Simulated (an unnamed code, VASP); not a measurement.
**MgSe in VASP and in the unnamed code**

The input INCAR:

```
ALGO = Normal ; EDIFF = 1E-6
ENCUT = 600 ; GGA_COMPAT = F
ISIF = 2 ; ISMEAR = -1
LASPH = T ; LCHARG = F
LREAL = F ; LWAVE = F
NBANDS = 11 ; NELM = 120
PREC = Accurate ; SIGMA = 0.15
```

KPOINTS

```
k-points
0
Gamma
  14 14 14
```

Contents of POSCAR:

```
MgSe
1.0
    3.2342000000      0.0000000000      0.0000000000
    0.0000000000      3.2342000000      0.0000000000
    0.0000000000      0.0000000000      3.2342000000
Mg Se
1 1
Direct
    0.0000000000      0.0000000000      0.0000000000
    0.5000000000      0.5000000000      0.5000000000
```

Input for the unnamed code:

```yaml
crystal:
  lattice:
    - [3.2342, 0.0, 0.0]
    - [0.0, 3.2342, 0.0]
    - [0.0, 0.0, 3.2342]
  atoms:
    - { symbol: Mg, position: [0.0, 0.0, 0.0] }
    - { symbol: Se, position: [0.5, 0.5, 0.5] }
basis:
  ecutwfc: 420
kpoints:
  mp_grid: { grid: [14, 14, 14] }
hamiltonian:
  xc: lda
scf:
  occupations: { method: fermi_dirac, width: 0.15 }
output:
  forces: true
  stress: true
  eigenvalues: true
```

Alike in both runs: task single point; functional LDA; k mesh 14 × 14 × 14; occupations fermi-dirac, width 0.15 eV; no spin polarisation.

|  | VASP | unnamed code |
| --- | --- | --- |
| version | VASP 6.6.1 | unnamed code |
| potentials or method | VASP PAW LDA potentials, release 64 (Mg, Se), cutoff 600 eV | scalar-relativistic, plane waves, PAW |
| valence electrons in the cell | 8 | 26 |

VASP gave:

| Item | Value |
| --- | --- |
| gap on the k mesh at the Fermi level (eV) | none |
| pressure (GPa) | 10.5 |

Task: Estimate the unnamed code's values.

Result: gap on the k mesh at the Fermi level (eV): none; pressure (GPa): 10.8.

LDA's correlation is that of Perdew and Zunger in VASP and of Perdew and Wang (1992) in the unnamed code. A gap of «none» marks a metal or a gap that the smearing closes. VASP's potentials hold 8 valence electrons a cell and the unnamed code's 26, so a difference there can come from the potentials and not from the codes.

Time and hardware:

|  | VASP | unnamed code |
| --- | --- | --- |
| wall time | not given | 5.8 s |
| run on | 1 core | 1 thread |
| processor | Intel Xeon Platinum 8259CL (Skylake/Cascade Lake) | not recorded |
| launch command | `mpirun -np 1 vasp_std > vasp.out` | `dft run input.yaml --threads 1 --pin off --max-ram 1228MiB --backend cpu --events-out ev --progress --plain --runs-dir out` |

Each run was timed once on a host shared with other jobs, which can slow it. A time includes anything else that the run computed. The unnamed code was a development build.
